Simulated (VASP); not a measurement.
## B: single point with r2SCAN

Crystal: B.

```
B
1.0
     0.00000    2.03244    2.03244
     2.03244    0.00000    2.03244
     2.03244    2.03244    0.00000
B
2
Direct
  0.00000 0.00000 0.00000
  0.25000 0.25000 0.25000
```

This isn't the form of B at room conditions, which is rhombohedral.

| Item | Value |
| --- | --- |
| Program | VASP 6.6.1 |
| Task | single point |
| Functional | r2SCAN |
| Potentials or basis | VASP PAW PBE potentials, release 64 (B) |
| Cutoff | 550 eV |
| k mesh | 14 × 14 × 14 |
| Occupations | fermi-dirac, width 0.1 eV |
| Spin | no spin polarisation |

The pressure is -1.4 GPa and the band gap on the k mesh is zero (bands 3 and 4 overlap by 7.46 eV).

Levels at points of the mesh, in eV from the Fermi level:
```
           k point  band 1  band 2  band 3  band 4  band 5  band 6  band 7  band 8
(0.00, 0.00, 0.00)  -13.65    4.33    4.33    4.33    8.59    8.59    8.59   17.30
(0.50, 0.00, 0.00)   -8.64   -7.32    1.83    1.83   10.75   10.75   12.41   16.88
(0.50, 0.50, 0.00)   -6.37   -6.37   -1.33   -1.33    7.59    7.59   19.39   19.39
```

Run time: 64 s on 1 thread of Intel Xeon 8259CL (shared host), peak memory 0.14 GiB.

Caveat: the PAW data sets were made with another functional, which shifts forces and pressure a little.
